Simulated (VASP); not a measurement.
A run of VASP 6.6.1 is set up as follows.

INCAR

```
SYSTEM = Ta6N6O
PREC = Accurate
ENCUT = 520
EDIFF = 1E-6
ISMEAR = 1
SIGMA = 0.1
LREAL = .False.
LASPH = .True.
NELM = 120
ALGO = Normal
ISIF = 2
LWAVE = .False.
LCHARG = .True.
GGA = PS
LELF = .True.
LVHAR = .True.
NBANDS = 63
GGA_COMPAT = .False.
```

Contents of KPOINTS:

```
regular mesh
0
Gamma
  4 4 3
  0 0 0
```

File POSCAR:

```
Ta6N6O
1.0
    5.1783381800     -0.0000000300      0.0000000000
   -2.5891690600      4.4845724200      0.0000000000
    0.0000000000      0.0000000000      5.7917586500
Ta N O
6 6 1
Direct
    0.0020246914      0.0098968187     -0.0113409422
    0.3419597667      0.6625084249      0.2486073897
    0.6620649459      0.3225618597      0.2486161954
    0.0019975676      0.0098796487      0.5085643546
    0.3315588211      0.6695162278      0.7486133767
    0.6724651425      0.3399704314      0.7486171752
    0.4048510309      0.0100208020     -0.0084029745
    0.5991890405      0.6072034885     -0.0084204130
    0.0020137123      0.3937775633     -0.0047552051
    0.4048500216      0.0100230318      0.5056403723
    0.5991565469      0.6071666957      0.5056218978
    0.0020110189      0.3937849219      0.5019934662
    0.0020148778     -0.2477112411      0.2486146414
```

Potentials or basis: VASP PAW PBE potentials, release 64 (Ta_pv, N, O).

Command:

```sh
$ cat potpaw_PBE.64/Ta_pv/POTCAR potpaw_PBE.64/N/POTCAR potpaw_PBE.64/O/POTCAR > POTCAR
$ mpirun -np 1 vasp_std > vasp.out
```

Task: Estimate the pressure.

Result: 15.3 GPa.

Task: Predict the largest force.

Result: 0.072 eV/Å.

Forces in eV/Å, atoms in the order of the input:
```
Ta  -0.008  0.012 -0.069
Ta   0.067 -0.008  0.001
Ta  -0.026 -0.062  0.000
Ta  -0.007  0.014  0.070
Ta  -0.016  0.001 -0.001
Ta   0.007  0.015 -0.001
N   -0.004 -0.009  0.001
N    0.010 -0.002  0.003
N   -0.015  0.027  0.011
N   -0.005 -0.010 -0.002
N    0.011  0.000  0.000
N   -0.015  0.025 -0.012
O    0.002 -0.004 -0.001
```

Caveat: the PAW data sets were made with another functional, which shifts forces and pressure a little.

Run time: the PBEsol single point behind this (13 atoms in its input) needed 7.7 min on one MPI rank of virtual AMD Turin. The host was shared with other jobs.
